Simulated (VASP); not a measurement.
Set up this calculation in VASP 6.6.1, as the native input.

```yaml
Task: relaxation of cell and atoms
Functional: PBE
Potentials_or_basis: VASP PAW PBE potentials, release 64 (La)
Cutoff: 500 eV
k_mesh: 6 × 6 × 4
Occupations: gaussian, width 0.05 eV
Spin: no spin polarisation
Dipole_correction: no
Further_INCAR_settings: ALGO = Normal; EDIFF = 1e-07; IBRION = 2; EDIFFG = -0.03; NSW = 80; ISIF = 3
```

The structure of La lies in POSCAR:

```
La
1.0
    3.7509925602      0.0000000000      0.0000000000
   -1.8754962801      3.2484548466      0.0000000000
    0.0000000000      0.0000000000      6.1266211817
La
2
Direct
    0.3333333333      0.6666666667      0.7500000000
    0.6666666667      0.3333333333      0.2500000000
```

The input as run:

INCAR

```
ALGO = Normal
EDIFF = 1E-7
EDIFFG = -0.03
ENCUT = 500
GGA = PE
GGA_COMPAT = F
IBRION = 2
ISIF = 3
ISMEAR = 0
LASPH = T
LCHARG = F
LMAXMIX = 6
LREAL = F
LWAVE = F
NELM = 200
NELMIN = 4
NSW = 80
PREC = Accurate
SIGMA = 0.05
```

KPOINTS

```
k-points
0
Gamma
  6 6 4
```

Potentials or basis: VASP PAW PBE potentials, release 64 (La).

The run is started by

```sh
$ cat potpaw_PBE.64/La/POTCAR > POTCAR
$ mpirun -np 1 vasp_std > vasp.out
```

Results of the run:

The relaxed volume is 37.71 Å³/atom. The relaxed cell is a = 3.763 Å, b = 3.763 Å, c = 6.150 Å, α = 90.00°, β = 90.00°, γ = 120.00°, the space group after relaxing (to 0.1 Å) is P6_3/mmc (No. 194) and the energy gained by relaxing is 0.4 meV/atom. The ionic steps are 2. The pressure after relaxing is 0.0 GPa. The band gap on the k mesh is zero (bands 11 and 12 overlap by 1.46 eV).

Caveat: spin-orbit coupling is left out, which moves the levels of the heavy elements.

It took 2.1 min on 1 thread of Intel Xeon 8481C (shared host), peak memory 0.2 GiB.
